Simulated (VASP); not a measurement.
# C3N2 (R-3m) in VASP: notebook

Runs on C3N2. Level: PBE. Tasks: single point.

Everything below comes from runs of VASP 6.6.1. Logs are shortened: lines on timing, memory, paths and dates and some standing lists are left out, and cuts for length are marked.

## 1. The cell of the first run

Symmetry: R-3m, No. 166, trigonal system. Conventional cell: a = 2.341 Å, b = 2.341 Å, c = 27.714 Å, α = 90.00°, β = 90.00°, γ = 120.00°. C (site symmetry -3m) has 12 C at 2.34 to 2.82 Å and 6 N at 3.07 Å within 3.1 Å. C (site symmetry 3m) has 3 N at 1.38 Å within 1.8 Å. N (site symmetry 3m) has 3 C at 1.38 Å within 1.8 Å.

The cell was generated, and may not be a known phase.

## 2. Single point, PBE

The input, INCAR:

```
SYSTEM = C3N2
PREC = Accurate
ENCUT = 520
EDIFF = 1E-7
ISMEAR = 0
SIGMA = 0.1
LREAL = .False.
LASPH = .True.
NELM = 80
ALGO = Normal
ISIF = 2
LWAVE = .False.
LCHARG = .False.
GGA = PE
NBANDS = 19
```

The input, KPOINTS:

```
regular mesh
0
Gamma
  6 6 6
  0 0 0
```

The input, POSCAR:

```
C3N2
1.0
    1.1704367304      0.6757519592      9.2379164384
   -1.1704367304      0.6757519592      9.2379164384
    0.0000000000     -1.3515039249      9.2379164379
C N
3 2
Direct
    0.0000000000      0.0000000000      0.0000000000
    0.2441118326      0.2441118326      0.2441118326
    0.7558881674      0.7558881674      0.7558881674
    0.4328652865      0.4328652865      0.4328652865
    0.5671347135      0.5671347135      0.5671347135
```

Potentials or basis: VASP PAW PBE potentials, release 64 (C, N).

Launch:

```bash
cat potpaw_PBE.64/C/POTCAR potpaw_PBE.64/N/POTCAR > POTCAR
mpirun -np 1 vasp_std > vasp.out
```

OUTCAR:

```text
SYSTEM = C3N2
   PREC = Accurate
   ENCUT = 520
   EDIFF = 1E-7
   ISMEAR = 0
   LREAL = .False.
   LASPH = .True.
   NELM = 80
   ISIF = 2
   GGA = PE

 ion  position               nearest neighbor table
   1  0.000  0.000  0.000-
   2  0.244  0.244  0.244-   5 1.38   5 1.38   5 1.38
   3  0.756  0.756  0.756-   4 1.38   4 1.38   4 1.38
   4  0.433  0.433  0.433-   3 1.38   3 1.38   3 1.38
   5  0.567  0.567  0.567-   2 1.38   2 1.38   2 1.38

  LATTYP: Found a trigonal (rhomboedric) cell.
 ALAT       =     9.3362552971
 COS(alpha) =     0.9685673901

  Lattice vectors:

 A1 = (   1.1704367304,   0.6757519592,   9.2379164384)
 A2 = (  -1.1704367304,   0.6757519592,   9.2379164384)
 A3 = (   0.0000000000,  -1.3515039249,   9.2379164379)

Analysis of symmetry for initial positions (statically):
=====================================================================
 Subroutine PRICEL returns:
 Original cell was already a primitive cell.

 Routine SETGRP: Setting up the symmetry group for a
 trigonal (rhombohedral) supercell.

 Subroutine GETGRP returns: Found 12 space group operations
 (whereof 12 operations were pure point group operations)
 out of a pool of 12 trial point group operations.

The static configuration has the point symmetry D_3d.

Analysis of symmetry for dynamics (positions and initial velocities):
=====================================================================
 Subroutine PRICEL returns:
 Original cell was already a primitive cell.

 Routine SETGRP: Setting up the symmetry group for a
 trigonal (rhombohedral) supercell.

 Subroutine GETGRP returns: Found 12 space group operations
 (whereof 12 operations were pure point group operations)
 out of a pool of 12 trial point group operations.

The dynamic configuration has the point symmetry D_3d.

 Subroutine INISYM returns: Found 12 space group operations
 (whereof 12 operations are pure point group operations),
 and found     1 'primitive' translations

----------------------------------------------------------------------------------------

                                     Primitive cell

  volume of cell :      43.8390

[... 92 lines left out ...]
   ENCUT  =  520.0 eV  38.22 Ry    6.18 a.u.  17.36 17.36 17.36*2*pi/ulx,y,z
   NELM   =     80;   NELMIN=  2; NELMDL= -5     # of ELM steps
   EDIFF  = 0.1E-06   stopping-criterion for ELM
   LREAL  =      F    real-space projection
   EDIFFG = 0.1E-05   stopping-criterion for IOM
   NSW    =      0    number of steps for IOM
   IBRION =     -1    ionic relax: 0-MD 1-quasi-New 2-CG
   NFREE  =      0    steps in history (QN), initial steepest desc. (CG)
   ISIF   =      2    stress and relaxation
   ISYM   =      2    0-nonsym 1-usesym 2-fastsym
   POTIM  = 0.5000    time-step for ionic-motion
   TEBEG  =    0.0;   TEEND  =   0.0 temperature during run
   PSTRESS=    0.0 pullay stress
   NELECT =      22.0000    total number of electrons
   NUPDOWN=      -1.0000    fix difference up-down
   EMIN   =  10.00;   EMAX   =-10.00  energy-range for DOS
   EFERMI =   0.00;   METHOD = LEGACY
   ISMEAR =     0;   SIGMA  =   0.10  broadening in eV -4-tet -1-fermi 0-gaus
   EFERMI_NEDOS =   21; number of points for ismear=-14 and -15
   IALGO  =     38    algorithm
   IMIX   =      4    mixing-type and parameters
     AMIX     =   0.40;   BMIX     =  1.00
     AMIX_MAG =   1.60;   BMIX_MAG =  1.00
  volume/ion in A,a.u.               =       8.77        59.17
  Fermi-wavevector in a.u.,A,eV,Ry     =   1.300955  2.458448 23.027635  1.692483
  Thomas-Fermi vector in A             =   2.432120
   LORBIT       =      0    0 simple, 1 ext, 2 COOP (PROOUT), +10 PAW based schemes
   GGA     = PE    functional components
   LHFCALC =     F    Hartree Fock is set to
   AEXX    =    0.0000 exact exchange contribution
   IVDW    =     0    specifies the selected vdW correction
   LEPSILON=     F    determine dielectric tensor
   LRPA    =     F    only Hartree local field effects (RPA)
 non-spin polarized calculation
 Gauss-broadening in eV      SIGMA  =   0.10
  energy-cutoff  :      520.00
  volume of cell :       43.84
 maximum number of plane-waves:      1217
 NGX is ok and might be reduce to    70

 number of electron      22.0000000 magnetization

 Free energy of the ion-electron system (eV)
  ---------------------------------------------------
  ext. energy  EPLUGINS =         0.00000000
  ---------------------------------------------------
  free energy    TOTEN  =       -36.49930772 eV

  energy without entropy =      -36.48107149  energy(sigma->0) =      -36.49018960

 E-fermi :   5.2652     XC(G=0): -10.6302

 val. band max:        5.2121092393   @ k =  -0.3333   0.5000   0.1667
 cond. band min:       5.2876143855   @ k =  -0.3333   0.3333   0.3333
 fundamental gap:      0.0755051462
 Fermi energy:         5.2651654812

 k-point     1 :       0.0000    0.0000    0.0000
  band No.  band energies     occupation
      1     -20.0606      2.00000
      2     -20.0415      2.00000
      3      -7.4788      2.00000
      4      -5.2960      2.00000
      5      -4.6688      2.00000
      6      -1.3336      2.00000
[... 505 lines left out ...]
      6      -6.5220      2.00000
[... 11 lines left out ...]
     18      16.5143      0.00000
     19      17.7441      0.00000

 [... further k-points ...]

------------------------ aborting loop because EDIFF is reached ----------------------------------------

  FORCE on cell =-STRESS in cart. coord.  units (eV):
  Direction    XX          YY          ZZ          XY          YZ          ZX
  --------------------------------------------------------------------------------------
  -------------------------------------------------------------------------------------
  Total        0.2220463      0.2220463     -0.0208512      0.0000000      0.0000000      0.0000000
  in kB        8.1150931      8.1150931     -0.7620444      0.0000000      0.0000000      0.0000000
  external PRESSURE =       5.1560473 kB  Pullay stress =       0.0000000 kB

 VOLUME and BASIS-vectors are now :
 -----------------------------------------------------------------------------
  energy-cutoff  :      520.00
  volume of cell :       43.84
      direct lattice vectors                 reciprocal lattice vectors
     1.170436730  0.675751959  9.237916438     0.427190968  0.246638820  0.036083173
    -1.170436730  0.675751959  9.237916438    -0.427190968  0.246638820  0.036083173
     0.000000000 -1.351503925  9.237916438     0.000000000 -0.493277641  0.036083172

 POSITION                                       TOTAL-FORCE (eV/Angst)
 -----------------------------------------------------------------------------------
      0.00000      0.00000      0.00000         0.000000      0.000000      0.000000
      0.00000     -0.00000      6.76525         0.000000      0.000000     -0.036959
      0.00000     -0.00000     20.94850         0.000000     -0.000000      0.036959
      0.00000     -0.00000     11.99632         0.000000      0.000000     -0.043077
      0.00000     -0.00000     15.71743         0.000000     -0.000000      0.043077
 -----------------------------------------------------------------------------------
    total drift:                               -0.000000     -0.000000     -0.000000

  FREE ENERGIE OF THE ION-ELECTRON SYSTEM (eV)
  ---------------------------------------------------
  free  energy   TOTEN  =       -36.4993077165 eV

  energy  without entropy=      -36.4810714916  energy(sigma->0) =      -36.49018960
```

OSZICAR:

```text
N       E                     dE             d eps       ncg     rms          rms(c)
DAV:   1     0.767592138186E+02    0.76759E+02   -0.11853E+04  1216   0.109E+03
[... 13 lines left out ...]
DAV:  15    -0.364993186001E+02    0.90704E-03   -0.18802E-03  1328   0.133E-01    0.544E-02
DAV:  16    -0.364993470272E+02   -0.28427E-04   -0.20437E-04  1552   0.542E-02    0.480E-02
DAV:  17    -0.364993832932E+02   -0.36266E-04   -0.58230E-05  1369   0.280E-02    0.643E-02
DAV:  18    -0.364993157934E+02    0.67500E-04   -0.70517E-05  1360   0.247E-02    0.228E-02
DAV:  19    -0.364993089594E+02    0.68340E-05   -0.84480E-06  1574   0.101E-02    0.111E-02
DAV:  20    -0.364993076790E+02    0.12804E-05   -0.58074E-06  1494   0.687E-03    0.246E-03
DAV:  21    -0.364993077165E+02   -0.37514E-07   -0.30193E-07  1278   0.281E-03
   1 F= -.36499308E+02 E0= -.36490190E+02  d E =-.182362E-01
```

Run time: 14 min. Hardware: 1 thread of AMD EPYC 7R13, shared host; peak memory 0.63 GiB.

What came out:

| Item | Value |
| --- | --- |
| Free energy | -36.4993 eV |
| Pressure | 0.5 GPa |
| Largest force | 0.043 eV/Å |
| Band gap on the k mesh | zero (bands 11 and 12 overlap by 4.43 eV) |

Forces on the atoms (eV/Å):
```
C    0.000  0.000  0.000
C    0.000  0.000 -0.037
C    0.000  0.000  0.037
N    0.000  0.000 -0.043
N    0.000  0.000  0.043
```

Stress tensor (GPa, compression positive):
```
 0.81  0.00  0.00
 0.00  0.81  0.00
 0.00  0.00 -0.08
```

Levels at points of the mesh, in eV from the Fermi level:
```csv
k point,band 7,band 8,band 9,band 10,band 11,band 12,band 13,band 14
"(0.00, 0.00, 0.00)",-6.60,-6.60,-6.60,-2.15,2.36,5.89,5.89,5.89
"(0.50, 0.00, 0.00)",-6.42,-5.73,-5.34,-3.65,-1.08,-0.64,2.21,4.44
"(0.50, 0.50, 0.00)",-6.42,-5.60,-5.50,-3.60,-1.14,-0.58,2.19,4.44
"(0.50, 0.50, 0.50)",-6.60,-6.60,-6.60,-2.38,3.45,4.39,5.89,5.89
```

Caveat: the k points lie up to 0.52 Å⁻¹ apart, too coarse for converged energies and pressures of a metal.

## 3. Single point, PBE

This run uses another cell than the first one, of 11.40 Å³/atom.

Edit INCAR of step 2 so:

```diff
@@ -3,3 +3,3 @@
 ENCUT = 520
-EDIFF = 1E-7
+EDIFF = 1E-6
 ISMEAR = 0
@@ -8,3 +8,3 @@
 LASPH = .True.
-NELM = 80
+NELM = 60
 ALGO = Normal
```

KPOINTS is that of step 2.

The input, POSCAR:

```
C3N2
1.0
    1.5285433600      0.8825049200      7.0434253800
   -1.5285433600      0.8825049200      7.0434253800
    0.0000000000     -1.7650098500      7.0434253800
C N
3 2
Direct
    0.0000000000      0.0000000000      0.0000000000
    0.2117000100      0.2117000100      0.2117000100
    0.7882999900      0.7882999900      0.7882999900
    0.4007999900      0.4007999900      0.4007999900
    0.5992000100      0.5992000100      0.5992000100
```

Potentials or basis: VASP PAW PBE potentials, release 64 (C, N).

Launch:

```bash
cat potpaw_PBE.64/C/POTCAR potpaw_PBE.64/N/POTCAR > POTCAR
mpirun -np 1 vasp_std > vasp.out
```

It took 4.1 min on 1 thread of AMD EPYC 7R13, shared host; peak memory 0.38 GiB.

The run converged. Its results:

```yaml
Free_energy: -24.0097 eV
Pressure: -40.1 GPa
Largest_force: 3.281 eV/Å
Band_gap_on_the_k_mesh: zero (bands 11 and 12 overlap by 1.11 eV)
```

Forces in eV/Å, atoms in the order of the input:
```
C    0.000  0.000  0.000
C    0.000  0.000  3.281
C    0.000  0.000 -3.281
N    0.000  0.000  2.077
N    0.000  0.000 -2.077
```

Stress tensor (GPa, compression positive):
```
-37.10   0.00   0.00
  0.00 -37.10   0.00
  0.00   0.00 -46.09
```

Levels at points of the mesh, in eV from the Fermi level:
| k point | band 7 | band 8 | band 9 | band 10 | band 11 | band 12 | band 13 | band 14 | band 15 | band 16 |
| --- | --- | --- | --- | --- | --- | --- | --- | --- | --- | --- |
| (0.00, 0.00, 0.00) | -0.91 | -0.73 | -0.73 | -0.48 | -0.35 | 1.64 | 1.64 | 2.19 | 2.39 | 2.39 |
| (0.50, 0.00, 0.00) | -2.55 | -2.52 | -2.13 | -2.10 | -1.78 | -0.51 | 1.55 | 1.95 | 2.42 | 2.71 |
| (0.50, 0.50, 0.00) | -4.03 | -3.10 | -2.73 | -1.71 | -0.16 | 0.11 | 0.86 | 1.42 | 2.62 | 3.96 |
| (0.50, 0.50, 0.50) | -0.93 | -0.93 | -0.68 | -0.68 | 0.58 | 1.36 | 1.36 | 1.54 | 3.20 | 3.20 |

Caveat: the k points lie up to 0.40 Å⁻¹ apart, too coarse for converged energies and pressures of a metal; forces of over 1 eV/Å act on the atoms, so gaps and moduli don't describe the material at rest.

## 4. Single point, PBE, collinear spin, ferromagnetic start

This run uses another cell than the first one, of 11.40 Å³/atom.

The input, INCAR:

```
SYSTEM = C3N2
PREC = Accurate
ENCUT = 520
EDIFF = 1E-7
ISMEAR = 0
SIGMA = 0.1
LREAL = .FALSE.
LASPH = .TRUE.
NELM = 150
ALGO = Normal
ISIF = 2
LWAVE = .FALSE.
LCHARG = .FALSE.
ISPIN = 2
MAGMOM = 1 1 1 1 1
LORBIT = 11
GGA = PE
NBANDS = 23
```

The input, KPOINTS:

```
regular mesh
0
G
  6 6 6
  0 0 0
```

POSCAR is that of step 3.

Launch:

```bash
cat potpaw_PBE.64/C/POTCAR potpaw_PBE.64/N/POTCAR > POTCAR
mpirun -np 1 vasp_std > vasp.out
```

Wall time 13 min (1 thread of AMD EPYC 7R13, shared host); peak memory 0.52 GiB.

It converged, with:

- Free energy: -24.0097 eV
- Pressure: -40.1 GPa
- Largest force: 3.281 eV/Å
- Band gap on the k mesh: zero (filled and empty bands overlap)
- Net moment: 0.00 μB per cell
- Valence electrons inside the program's atomic spheres: C 1.90, 1.93 (each value once); N 3.32

Forces on the atoms (eV/Å):
```
C    0.000  0.000  0.000
C    0.000  0.000  3.281
C    0.000  0.000 -3.281
N    0.000  0.000  2.077
N    0.000  0.000 -2.077
```

Stress tensor (GPa, compression positive):
```
-37.10   0.00   0.00
  0.00 -37.10   0.00
  0.00   0.00 -46.09
```

Levels at points of the mesh, in eV from the Fermi level:
Spin up:
| k point | band 9 | band 10 | band 11 | band 12 | band 13 | band 14 |
| --- | --- | --- | --- | --- | --- | --- |
| (0.00, 0.00, 0.00) | -0.73 | -0.48 | -0.35 | 1.64 | 1.64 | 2.19 |
| (0.50, 0.00, 0.00) | -2.13 | -2.10 | -1.78 | -0.51 | 1.55 | 1.95 |
| (0.50, 0.50, 0.00) | -2.73 | -1.71 | -0.16 | 0.11 | 0.86 | 1.42 |
| (0.50, 0.50, 0.50) | -0.68 | -0.68 | 0.58 | 1.36 | 1.36 | 1.54 |
Spin down:
```
           k point  band 9  band 10  band 11  band 12  band 13  band 14
(0.00, 0.00, 0.00)   -0.73    -0.48    -0.35     1.64     1.64     2.19
(0.50, 0.00, 0.00)   -2.13    -2.10    -1.78    -0.51     1.55     1.95
(0.50, 0.50, 0.00)   -2.73    -1.71    -0.16     0.11     0.86     1.42
(0.50, 0.50, 0.50)   -0.68    -0.68     0.58     1.36     1.36     1.54
```

Caveat: the k points lie up to 0.40 Å⁻¹ apart, too coarse for converged energies and pressures of a metal; forces of over 1 eV/Å act on the atoms, so gaps and moduli don't describe the material at rest.

## 5. Summary

```tsv
spin	cell	gap on the mesh (eV)	pressure (GPa)	largest force (eV/Å)
off	a = 9.336 Å, angles 14.4°, 5 atoms, atomic positions A	none	0.5	0.04
off	a = 7.261 Å, angles 24.3°, 5 atoms, atomic positions B	none	-40.1	3.28
collinear, ferromagnetic start	a = 7.261 Å, angles 24.3°, 5 atoms, atomic positions B	none	-40.1	3.28
```

Alike in all rows: task single point; level PBE; potentials or basis VASP PAW PBE potentials, release 64 (C, N); k mesh 6 × 6 × 6; cutoff (eV) 520; smearing gaussian 0.1 eV.

Caveats: all runs use coarse meshes; forces of over 1 eV/Å act on the atoms, so gaps and moduli don't describe the material at rest (at least some runs).

Total energies depend on the potentials used, so only differences within one code and one set of settings carry meaning.

The gap in the log of VASP goes by the Fermi energy; the results here count the filled bands.